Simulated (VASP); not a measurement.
# SbAs in VASP: single point with PBE+D3(BJ)

Aim: the single point of SbAs with PBE+D3(BJ).

All numbers are computed with VASP 6.6.1; they aren't measurements. Logs are shortened: lines on timing, memory, paths and dates and some standing lists are left out, and cuts for length are marked.

## (1) The cell of the first run

The cell holds a sheet with vacuum, 4 atoms: a = 4.207 Å, b = 4.207 Å, c = 21.000 Å, α = 90.00°, β = 90.00°, γ = 120.00°.

## (2) Single point, PBE+D3(BJ)

File INCAR:

```
SYSTEM = SbAs
  PREC = Accurate
  ENCUT = 400
  EDIFF = 1E-6
  ISMEAR = 0
  SIGMA = 0.1
  LREAL = .FALSE.
  LASPH = .TRUE.
  NELM = 120
  ALGO = Normal
  ISIF = 2
  LWAVE = .FALSE.
  LCHARG = .FALSE.
  LDIPOL = .TRUE.
  IDIPOL = 3
  DIPOL = 0.5 0.5 0.500
  GGA = PE
  IVDW = 12
  NBANDS = 18
  GGA_COMPAT = .FALSE.
  NELMDL = -8
```

File KPOINTS:

```
regular mesh
0
G
  6 6 1
  0 0 0
```

File POSCAR:

```
SbAs
1.0
    4.2070712900      0.0000000000      0.0000000000
   -2.1035356500      3.6434314800      0.0000000000
    0.0000000000      0.0000000000     21.0000000000
Sb As
2 2
Direct
    0.0000000000      0.0000000000      0.3568822400
    0.0000000000      0.0000000000      0.6431177600
    0.3333333300      0.6666666700      0.4228571400
    0.3333333300      0.6666666700      0.5771428600
```

Potentials or basis: VASP PAW PBE potentials, release 64 (Sb, As).

Launch:

```console
$ cat potpaw_PBE.64/Sb/POTCAR potpaw_PBE.64/As/POTCAR > POTCAR
$ mpirun -np 1 vasp_std > vasp.out
```

OUTCAR:

```text
SYSTEM = SbAs
   PREC = Accurate
   ENCUT = 400
   EDIFF = 1E-6
   ISMEAR = 0
   LREAL = .FALSE.
   LASPH = .TRUE.
   NELM = 120
   ISIF = 2
   GGA = PE
   IVDW = 12
   NELMDL = -8
 IVDW          = 12

 ion  position               nearest neighbor table
   1  0.000  0.000  0.357-   3 2.80   3 2.80   3 2.80
   2  0.000  0.000  0.643-   4 2.80   4 2.80   4 2.80
   3  0.333  0.667  0.423-   1 2.80   1 2.80   1 2.80
   4  0.333  0.667  0.577-   2 2.80   2 2.80   2 2.80

  LATTYP: Found a hexagonal cell.
 ALAT       =     4.2070712900
 C/A-ratio  =     4.9915959470

  Lattice vectors:

 A1 = (   4.2070712900,   0.0000000000,   0.0000000000)
 A2 = (  -2.1035356500,   3.6434314800,   0.0000000000)
 A3 = (   0.0000000000,   0.0000000000,  21.0000000000)

Analysis of symmetry for initial positions (statically):
=====================================================================
 Subroutine PRICEL returns:
 Original cell was already a primitive cell.

 Routine SETGRP: Setting up the symmetry group for a
 hexagonal supercell.

 Subroutine GETGRP returns: Found 12 space group operations
 (whereof 12 operations were pure point group operations)
 out of a pool of 24 trial point group operations.

The static configuration has the point symmetry D_3h.

Analysis of symmetry for dynamics (positions and initial velocities):
=====================================================================
 Subroutine PRICEL returns:
 Original cell was already a primitive cell.

 Routine SETGRP: Setting up the symmetry group for a
 hexagonal supercell.

 Subroutine GETGRP returns: Found 12 space group operations
 (whereof 12 operations were pure point group operations)
 out of a pool of 24 trial point group operations.

The dynamic configuration has the point symmetry D_3h.

 Subroutine INISYM returns: Found 12 space group operations
 (whereof 12 operations are pure point group operations),
 and found     1 'primitive' translations

----------------------------------------------------------------------------------------

                                     Primitive cell

  volume of cell :     321.8917

  direct lattice vectors                    reciprocal lattice vectors
     4.207071290  0.000000000  0.000000000     0.237695045  0.137233266  0.000000000
    -2.103535650  3.643431480  0.000000000     0.000000000  0.274466531  0.000000000
     0.000000000  0.000000000 21.000000000     0.000000000  0.000000000  0.047619048

  length of vectors
     4.207071290  4.207072044 21.000000000     0.274466580  0.274466531  0.047619048

  position of ions in fractional coordinates (direct lattice)
     0.000000000  0.000000000  0.356882240
     0.000000000  0.000000000  0.643117760
     0.333333330  0.666666670  0.422857140
     0.333333330  0.666666670  0.577142860

  ion indices of the primitive-cell ions
   primitive index   ion index
                 1           1
                 2           2
                 3           3
                 4           4

----------------------------------------------------------------------------------------

 KPOINTS: regular mesh

Automatic generation of k-mesh.
 Grid dimensions read from file:
 generate k-points for:    6    6    1

 Generating k-lattice:

  Cartesian coordinates                     Fractional coordinates (reciprocal lattice)
     0.039615841  0.022872211  0.000000000     0.166666667  0.000000000  0.000000000
     0.000000000  0.045744422  0.000000000     0.000000000  0.166666667  0.000000000
     0.000000000  0.000000000  0.047619048     0.000000000  0.000000000  1.000000000

  Length of vectors
     0.045744430  0.045744422  0.047619048

  Shift w.r.t. Gamma in fractional coordinates (k-lattice)
     0.000000000  0.000000000  0.000000000

 Subroutine IBZKPT returns following result:
 ===========================================

 Found      7 irreducible k-points:

 Following reciprocal coordinates:
            Coordinates               Weight
  0.000000  0.000000  0.000000      1.000000
  0.166667  0.000000  0.000000      6.000000
  0.333333  0.000000  0.000000      6.000000
  0.500000  0.000000  0.000000      3.000000
  0.166667  0.166667  0.000000      6.000000
  0.333333  0.166667  0.000000     12.000000
  0.333333  0.333333  0.000000      2.000000
   k-points           NKPTS =      7   k-points in BZ     NKDIM =      7   number of bands    NBANDS=     18
   number of dos      NEDOS =    301   number of ions     NIONS =      4
   total plane-waves  NPLWV = 109760
   dimension x,y,z NGX =    28 NGY =   28 NGZ =  140
   dimension x,y,z NGXF=    56 NGYF=   56 NGZF=  280
   ions per type =               2   2
   NGX,Y,Z   is equivalent  to a cutoff of  11.06, 11.06, 11.08 a.u.
   NGXF,Y,Z  is equivalent  to a cutoff of  22.13, 22.13, 22.17 a.u.
 SYSTEM =  SbAs
   PREC   = accura    normal or accurate (medium, high low for compatibility)
   ISTART =      0    job   : 0-new  1-cont  2-samecut
   ICHARG =      2    charge: 1-file 2-atom 10-const
   ISPIN  =      1    spin polarized calculation?
   LNONCOLLINEAR =      F non collinear calculations
   LSORBIT =      F    spin-orbit coupling
   LASPH  =      T    aspherical Exc in radial PAW
   ENCUT  =  400.0 eV  29.40 Ry    5.42 a.u.   6.86  6.86 34.25*2*pi/ulx,y,z
   NELM   =    120;   NELMIN=  2; NELMDL= -8     # of ELM steps
   EDIFF  = 0.1E-05   stopping-criterion for ELM
   LREAL  =      F    real-space projection
   EDIFFG = 0.1E-04   stopping-criterion for IOM
   NSW    =      0    number of steps for IOM
   IBRION =     -1    ionic relax: 0-MD 1-quasi-New 2-CG
   NFREE  =      0    steps in history (QN), initial steepest desc. (CG)
   ISIF   =      2    stress and relaxation
   ISYM   =      2    0-nonsym 1-usesym 2-fastsym
   POTIM  = 0.5000    time-step for ionic-motion
   TEBEG  =    0.0;   TEEND  =   0.0 temperature during run
   PSTRESS=    0.0 pullay stress
   NELECT =      20.0000    total number of electrons
   NUPDOWN=      -1.0000    fix difference up-down
   EMIN   =  10.00;   EMAX   =-10.00  energy-range for DOS
   EFERMI =   0.00;   METHOD = LEGACY
   ISMEAR =     0;   SIGMA  =   0.10  broadening in eV -4-tet -1-fermi 0-gaus
   EFERMI_NEDOS =   21; number of points for ismear=-14 and -15
   IALGO  =     38    algorithm
   IMIX   =      4    mixing-type and parameters
     AMIX     =   0.40;   BMIX     =  1.00
     AMIX_MAG =   1.60;   BMIX_MAG =  1.00
  volume/ion in A,a.u.               =      80.47       543.06
  Fermi-wavevector in a.u.,A,eV,Ry     =   0.648408  1.225313  5.720334  0.420433
  Thomas-Fermi vector in A             =   1.717031
   LORBIT       =      0    0 simple, 1 ext, 2 COOP (PROOUT), +10 PAW based schemes
   GGA     = PE    functional components
   LHFCALC =     F    Hartree Fock is set to
   AEXX    =    0.0000 exact exchange contribution
   IVDW    =    12    specifies the selected vdW correction
   LEPSILON=     F    determine dielectric tensor
   LRPA    =     F    only Hartree local field effects (RPA)
 non-spin polarized calculation
 Gauss-broadening in eV      SIGMA  =   0.10
  energy-cutoff  :      400.00
  volume of cell :      321.89
 maximum number of plane-waves:      5883
 NGX is ok and might be reduce to    28

 dipolmoment           0.000000      0.000000      0.000000 electrons x Angstroem

 number of electron      20.0000004 magnetization

 dipolmoment           0.000000      0.000000     -0.000000 electrons x Angstroem

 Free energy of the ion-electron system (eV)
  ---------------------------------------------------
  ext. energy  EPLUGINS =         0.00000000
  ---------------------------------------------------
  free energy    TOTEN  =       -16.93143066 eV

  energy without entropy =      -16.92333915  energy(sigma->0) =      -16.92738490

 E-fermi :  -0.7182     XC(G=0):  -4.1412

 val. band max:       -0.7788762685   @ k =   0.1667   0.0000   0.0000
 cond. band min:      -0.5833186144   @ k =   0.3333   0.0000   0.0000
 fundamental gap:      0.1955576542
 Fermi energy:        -0.7182478310

 k-point     1 :       0.0000    0.0000    0.0000
  band No.  band energies     occupation
      1     -13.3094      2.00000
      2     -13.0872      2.00000
      3      -8.3624      2.00000
      4      -7.7278      2.00000
      5      -2.4386      2.00000
      6      -2.4386      2.00000
[... 10 lines left out ...]
     17       2.9505      0.00000
     18       3.2349      0.00000

 k-point     2 :       0.1667    0.0000    0.0000
  band No.  band energies     occupation
      1     -13.0746      2.00000
      2     -12.8428      2.00000
      3      -8.5071      2.00000
      4      -7.9877      2.00000
      5      -3.9158      2.00000
      6      -3.4170      2.00000
[... 10 lines left out ...]
     17       3.2589      0.00000
     18       3.5132      0.00000

 k-point     3 :       0.3333    0.0000    0.0000
  band No.  band energies     occupation
      1     -12.4490      2.00000
      2     -12.1780      2.00000
      3      -9.1510      2.00000
      4      -8.8823      2.00000
      5      -4.7235      2.00000
      6      -3.9905      2.00000
[... 10 lines left out ...]
     17       3.9500      0.00000
     18       4.2778      0.00000

 k-point     4 :       0.5000    0.0000    0.0000
  band No.  band energies     occupation
      1     -11.9497      2.00000
      2     -11.6135      2.00000
      3      -9.7580      2.00000
      4      -9.6318      2.00000
      5      -4.7157      2.00000
      6      -3.9065      2.00000
[... 10 lines left out ...]
     17       3.9316      0.00000
     18       4.9694      0.00000

 k-point     5 :       0.1667    0.1667    0.0000
  band No.  band energies     occupation
      1     -12.6375      2.00000
      2     -12.3812      2.00000
      3      -8.9147      2.00000
      4      -8.5789      2.00000
      5      -4.4753      2.00000
      6      -3.7868      2.00000
[... 10 lines left out ...]
     17       3.7040      0.00000
     18       3.9201      0.00000

 k-point     6 :       0.3333    0.1667    0.0000
  band No.  band energies     occupation
      1     -11.9768      2.00000
      2     -11.6476      2.00000
      3      -9.6652      2.00000
      4      -9.5245      2.00000
      5      -4.7413      2.00000
      6      -4.4144      2.00000
[... 10 lines left out ...]
     17       4.2177      0.00000
     18       4.8199      0.00000

 k-point     7 :       0.3333    0.3333    0.0000
  band No.  band energies     occupation
      1     -11.6437      2.00000
      2     -11.2254      2.00000
      3      -9.9907      2.00000
      4      -9.9651      2.00000
      5      -5.1217      2.00000
      6      -4.9388      2.00000
[... 10 lines left out ...]
     17       4.8743      0.00000
     18       5.0611      0.00000

------------------------ aborting loop because EDIFF is reached ----------------------------------------

 vacuum level on the upper side and lower side of the slab       (xc-potential included)        -0.124        -0.124

 Edisp (eV)   -0.94955

 E8    (eV) :    -0.4333

  FORCE on cell =-STRESS in cart. coord.  units (eV):
  Direction    XX          YY          ZZ          XY          YZ          ZX
  --------------------------------------------------------------------------------------
  -------------------------------------------------------------------------------------
  Total      -5.16168    -5.16168    -0.15070     0.00000     0.00000    -0.00000
  in kB     -25.69162   -25.69163    -0.75007     0.00000     0.00000    -0.00000
  external pressure =      -17.38 kB  Pullay stress =        0.00 kB

 VOLUME and BASIS-vectors are now :
 -----------------------------------------------------------------------------
  energy-cutoff  :      400.00
  volume of cell :      321.89
      direct lattice vectors                 reciprocal lattice vectors
     4.207071290  0.000000000  0.000000000     0.237695045  0.137233266  0.000000000
    -2.103535650  3.643431480  0.000000000     0.000000000  0.274466531  0.000000000
     0.000000000  0.000000000 21.000000000     0.000000000  0.000000000  0.047619048

 POSITION                                       TOTAL-FORCE (eV/Angst)
 -----------------------------------------------------------------------------------
      0.00000      0.00000      7.49453         0.000000      0.000000      0.037313
      0.00000      0.00000     13.50547         0.000000      0.000000     -0.037313
     -0.00000      2.42895      8.88000        -0.000000     -0.000000     -0.029723
     -0.00000      2.42895     12.12000        -0.000000     -0.000000      0.029723
 -----------------------------------------------------------------------------------
    total drift:                                0.000010     -0.000010     -0.000000

  FREE ENERGIE OF THE ION-ELECTRON SYSTEM (eV)
  ---------------------------------------------------
  free  energy   TOTEN  =       -17.8809766165 eV

  energy  without entropy=      -17.8728851092  energy(sigma->0) =      -17.87693086

 vacuum level on the upper side and lower side of the slab         3.379         3.379
```

It took 61 s on 1 thread of Intel Xeon (Emerald Rapids), shared host; peak memory 0.31 GiB.

Results:

```
Free energy                : -17.8810 eV
Largest force              : 0.037 eV/Å
Band gap on the k mesh     : zero (bands 10 and 11 overlap by 0.36 eV)
Dispersion energy per atom : -0.237 eV
```

Forces on the atoms (eV/Å):
```
Sb   0.000  0.000  0.037
Sb   0.000  0.000 -0.037
As   0.000  0.000 -0.030
As   0.000  0.000  0.030
```

Levels at points of the mesh, in eV from the Fermi level:
| k point | band 8 | band 9 | band 10 | band 11 | band 12 | band 13 |
| --- | --- | --- | --- | --- | --- | --- |
| (0.00, 0.00, 0.00) | -1.53 | -1.53 | -0.50 | -0.42 | 0.68 | 1.56 |
| (0.50, 0.00, 0.00) | -2.76 | -2.42 | -1.45 | 0.21 | 0.95 | 1.79 |

Caveat: spin-orbit coupling is left out, which moves the levels of the heavy elements.

The gap in the log of VASP goes by the Fermi energy; the results here count the filled bands.